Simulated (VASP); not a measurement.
MnO:

```
Mn O
1.0
     4.44590    2.22295    2.22295
     2.22295    4.44590    2.22295
     2.22295    2.22295    4.44590
Mn O
2 2
Cartesian
  0.0000 0.0000 0.0000
  4.4459 4.4459 4.4459
  2.2229 2.2229 2.2229
  6.6688 6.6688 6.6688
```

Base run:

```yaml
Program: VASP 6.6.1
Functional: PBE
Potentials_or_basis: VASP PAW PBE potentials, release 64 (Mn_pv, O)
Cutoff: 600 eV
k_mesh: 8 × 8 × 8
Occupations: gaussian, width 0.05 eV
Spin: collinear spin, ferromagnetic start
Starting_moments: "[4.7, 4.7, 0.2, 0.2] μB"
Hubbard_terms: Mn d U = 3.9 eV
```

Its results: band gap on the k mesh 0.21 eV; pressure 7.4 GPa.

Problem. The run is repeated on the same cell with these changes: spin from collinear spin, ferromagnetic start to no spin polarisation; further incar settings from ALGO = Normal; EDIFF = 1e-06; NBANDS = 31 to ALGO = Normal; EDIFF = 1e-06; NBANDS = 27. What comes out?

Solution. Band gap on the k mesh zero (bands 19 and 20 overlap by 0.63 eV); pressure -27.0 GPa.

Caveats: the cell stands under pressure (at least some runs); the run started ferromagnetic, and an antiferromagnetic order may lie lower in energy (at least some runs); the cell stands under tension (at least some runs); U without spin polarisation on a metal has little footing (at least some runs).

A k mesh can miss the band edges.

Run times: of two timed runs behind this (PBE+U single point; inputs of 4 atoms), the shorter needed 9.5 min of wall time and the longer 13 min, on one MPI rank of virtual AMD Turin. Launch command: `mpirun -np 1 vasp_std > vasp.out`. The hosts were shared with other jobs, which can slow a run.
